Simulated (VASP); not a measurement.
Write the native input for VASP 6.6.1 that does the following.

- Task: single point
- Functional: PBEsol
- Potentials or basis: VASP PAW PBE potentials, release 64 (C, N)
- Cutoff: 520 eV
- k mesh: 6 × 6 × 6
- Occupations: gaussian, width 0.02 eV
- Spin: no spin polarisation
- Dipole correction: no
- Further INCAR settings: ALGO = Normal; EDIFF = 1e-06; NBANDS = 25

The structure of C3N4 lies in POSCAR:

```
C3N4
1.0
    2.3750855400      1.3712562758      3.2038306599
   -2.3750855400      1.3712562758      3.2038306599
    0.0000000000     -2.7425125517      3.2038306599
C N
3 4
Direct
    0.4903898230      0.4903898230      0.0187251630
    0.4903898230      0.0187251630      0.4903898230
    0.0187251630      0.4903898230      0.4903898230
    0.6607348853      0.1696072586      0.1696072586
    0.1696072586      0.1696072586      0.6607348853
    0.6655447883      0.6655447883      0.6655447883
    0.1696072586      0.6607348853      0.1696072586
```

These files were run (other wordings do the same):

INCAR

```
SYSTEM = C3N4
PREC = Accurate
ENCUT = 520
EDIFF = 1E-6
ISMEAR = 0
SIGMA = 0.02
LREAL = .False.
LASPH = .True.
NELM = 80
ALGO = Normal
ISIF = 2
LWAVE = .False.
LCHARG = .False.
GGA = PS
NBANDS = 25
```

KPOINTS

```
regular mesh
0
Gamma
  6 6 6
  0 0 0
```

Potentials or basis: VASP PAW PBE potentials, release 64 (C, N).

Run with:

```bash
$ cat potpaw_PBE.64/C/POTCAR potpaw_PBE.64/N/POTCAR > POTCAR
$ mpirun -np 1 vasp_std > vasp.out
```

Results of the run:

```yaml
Pressure: 1.7 GPa
Largest_force: 0.101 eV/Å
Band_gap_on_the_k_mesh: 1.16 eV
```

Caveat: the PAW data sets were made with another functional, which shifts forces and pressure a little.

It took 22 s on 1 thread of AMD EPYC 9R45 96-Core Processor (Zen 5) (shared host), peak memory 0.15 GiB.
